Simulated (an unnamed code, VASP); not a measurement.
Zr4Cl: VASP beside the unnamed code

```
Zr Cl
1.0
     2.87616    1.66055    4.99802
    -2.87616    1.66055    4.99802
     0.00000   -3.32110    4.99802
Zr Cl
4 1
Direct
  0.00000 0.00000 0.50000
  0.50000 0.00000 0.00000
  0.00000 0.50000 0.00000
  0.00000 0.00000 0.00000
  0.50000 0.50000 0.50000
```

Alike in both runs: functional PBE; k mesh 6 × 6 × 6; occupations gaussian, width 0.1 eV; no spin polarisation.

The unnamed code relaxed the structure, and its values are those at the end. VASP's run is a single point on that final structure, the one shown.

```csv
,VASP,unnamed code
version,VASP 6.6.1,unnamed code
potentials or method,"VASP PAW PBE potentials, release 64 (Zr_sv, Cl)","scalar-relativistic, plane waves, PAW"
plane-wave cutoff (eV),520,420
valence electrons in the cell,55,55
```

|  | VASP | unnamed code | unnamed code less VASP |
| --- | --- | --- | --- |
| gap on the k mesh at the Fermi level (eV) | none | none | - |
| pressure (GPa) | 0.2 | 0.2 | -0.04 |

A gap of «none» marks a metal or a gap that the smearing closes. The functional is the same, so the differences come from potentials, cutoffs and numerics.

Time and hardware:

|  | VASP | unnamed code |
| --- | --- | --- |
| wall time | not given | 31 s |
| run on | 1 core | 1 thread |
| processor | virtual AMD Turin | Intel Xeon Platinum 8488C (Sapphire Rapids) |
| launch command | `mpirun -np 1 vasp_std > vasp.out` | `dft run input.yaml --threads 1 --pin off --max-ram 2560MiB --backend cpu --events-out ev --progress --plain --runs-dir out` |

Each run was timed once on a shared host, so it is rough. The unnamed code's time covers its whole relaxation, of 6 steps. The unnamed code was a development build.
